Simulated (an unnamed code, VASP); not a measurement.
**Two plane-wave programs on Ga3W2F**

```
CELL_PARAMETERS angstrom
3.90933 0.00000 0.00000
0.00000 3.90933 0.00000
0.00000 0.00000 6.42242
ATOMIC_POSITIONS crystal
Ga 0.50000 0.00000 0.00000
Ga 0.00000 0.50000 0.00000
Ga 0.50000 0.50000 0.00000
W 0.50000 0.50000 0.65870
W 0.50000 0.50000 0.34130
F 0.00000 0.00000 0.50000
```

Alike in both runs: task single point; functional PBE; k mesh 4 × 4 × 4; occupations gaussian, width 0.1 eV; no spin polarisation.

```csv
,VASP,unnamed code
version,VASP 6.6.1,unnamed code
potentials or method,"VASP PAW PBE potentials, release 64 (Ga_d, W_sv, F)","scalar-relativistic, plane waves, PAW"
plane-wave cutoff (eV),600,420
valence electrons in the cell,74,74
```

```csv
,VASP,unnamed code,unnamed code less VASP
gap on the k mesh at the Fermi level (eV),none,none,-
rms of the force components (eV/Å),0.093,0.240,+0.1472
```

Atom by atom the forces differ by 0.333 eV/Å (rms over components). A gap of «none» marks a metal or a gap that the smearing closes. One of these differences is far larger than is usual between the two programs; its cause wasn't traced. The functional is the same, so the differences come from potentials, cutoffs and numerics.

The k mesh is coarse, so the values compare programs but aren't converged. Neither program's run includes spin-orbit coupling.

Cost of the runs:

- unnamed code: 12 s of wall time on 1 thread of an Intel Xeon at 2.5 GHz (Skylake/Cascade Lake), started by `dft run input.yaml --threads 1 --pin off --max-ram 2560MiB --backend cpu --events-out ev --progress --plain --runs-dir out`.

Each run was timed once on a host shared with other jobs, which can slow it. A run may also have computed things that aren't shown. The unnamed code was a development build.
